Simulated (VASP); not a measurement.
A run of VASP 6.6.1:

Contents of INCAR:

```
  PREC = Accurate
  ENCUT = 500
  EDIFF = 1E-6
  ISMEAR = 0
  SIGMA = 0.1
  LREAL = False
  LASPH = True
  NELM = 120
  ALGO = Normal
  ISIF = 2
  LWAVE = False
  LCHARG = False
  GGA = PE
  NBANDS = 31
  GGA_COMPAT = False
```

The input KPOINTS:

```
regular mesh
0
Gamma
  4 4 4
```

POSCAR

```
Hf2SnS2
1.0
    3.1255727600     -3.1304703300      0.0000000000
    3.1255727600      3.1304703300      0.0000000000
   -3.0608481800      0.0000000000      5.9079822800
Hf Sn S
2 1 2
Direct
    0.6111129500      0.6111129500      0.2242206300
    0.3888870500      0.3888870500      0.7757793700
    0.0000000000      0.0000000000      0.0000000000
    0.2473967100      0.7526032900      0.5000000000
    0.7526032900      0.2473967100      0.5000000000
```

Potentials or basis: VASP PAW PBE potentials, release 64 (Hf_pv, Sn_d, S).

The run is started by

```console
$ cat potpaw_PBE.64/Hf_pv/POTCAR potpaw_PBE.64/Sn_d/POTCAR potpaw_PBE.64/S/POTCAR > POTCAR
$ mpirun -np 1 vasp_std > vasp.out
```

Hardware: 1 thread of Intel Xeon 8481C (shared host).

Task: Estimate the wall time of this run.

Result: Wall time 95 s on 1 thread of Intel Xeon 8481C, on a shared host, peak memory 0.26 GiB. Counts: scf iterations 14, k points 24.
